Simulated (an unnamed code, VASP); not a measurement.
**One calculation of Tl, two programs**

File POSCAR:

```
Tl
1.0
   -1.9798200000      1.9410000000      1.9410000000
    1.9798200000     -1.9410000000      1.9410000000
    1.9798200000      1.9410000000     -1.9410000000
Tl
1
Direct
    0.0000000000      0.0000000000      0.0000000000
```

File INCAR.step1:

```
  ALGO = Normal
  EDIFF = 1E-4
  ENCUT = 520
  GGA = PE
  ISMEAR = 0
  LASPH = T
  LCHARG = F
  LREAL = F
  LWAVE = T
  NBANDS = 12
  NELM = 80
  PREC = Accurate
  SIGMA = 0.15
```

File INCAR.step2:

```
  ALGO = Normal
  EDIFF = 1E-6
  ENCUT = 520
  ISIF = 2
  ISMEAR = 0
  ISTART = 1
  LASPH = T
  LCHARG = T
  LELF = T
  LMIXTAU = T
  LREAL = F
  LVHAR = T
  LWAVE = F
  METAGGA = R2SCAN
  NBANDS = 12
  NELM = 80
  PREC = Accurate
  SIGMA = 0.15
```

The input KPOINTS:

```
k-points
0
Gamma
  18 18 18
```

Input for the unnamed code:

```yaml
crystal:
  lattice:
    - [-1.97982, 1.941, 1.941]
    - [1.97982, -1.941, 1.941]
    - [1.97982, 1.941, -1.941]
  atoms:
    - { symbol: Tl, position: [0.0, 0.0, 0.0] }
basis:
  ecutwfc: 500
kpoints:
  mp_grid: { grid: [18, 18, 18] }
hamiltonian:
  xc: r2scan
scf:
  occupations: { method: gaussian, width: 0.15 }
output:
  forces: true
  stress: true
  eigenvalues: true
  write_density: true
  write_potential: true
  elf: true
  volumetric_format: npy
```

Change from the starting cell: strain +0.0200 x Voigt [1, 0, 0, 0, 0, 0], atoms carried along.

Alike in both runs: task single point; functional r2SCAN; k mesh 18 × 18 × 18; occupations gaussian, width 0.15 eV; no spin polarisation.

|  | VASP | unnamed code |
| --- | --- | --- |
| version | VASP 6.6.1 | unnamed code |
| potentials or method | VASP PAW PBE potentials, release 64 (Tl_d) | scalar-relativistic, plane waves, PAW |
| plane-wave cutoff (eV) | 520 | 500 |
| valence electrons in the cell | 13 | 13 |

```tsv
	VASP	unnamed code	unnamed code less VASP
gap on the k mesh at the Fermi level (eV)	none	none	-
pressure (GPa)	0.2	0.2	+0.04
traceless stress, the component that is largest in VASP (GPa)	-0.17	-0.17	0.000
```

VASP's potentials were made for PBE, not for r2SCAN. A gap of «none» marks a metal or a gap that the smearing closes.

Neither program's run includes spin-orbit coupling.

Time and hardware:

|  | unnamed code | VASP |
| --- | --- | --- |
| wall time | 30 s | not given |
| run on | 1 thread | 1 core |
| processor | Arm Neoverse V1 | Intel Xeon 6975P-C (Granite Rapids) |
| launch command | `dft run input.yaml --threads 1 --pin off --max-ram 2560MiB --backend cpu --events-out ev --progress --plain --runs-dir out` | `mpirun -np 1 vasp_std > vasp.out` |

Each time is that of a single run on a host shared with other jobs, which can slow it. A run may also have computed things that aren't shown. The unnamed code was a development build. These times show the scale of the cost.
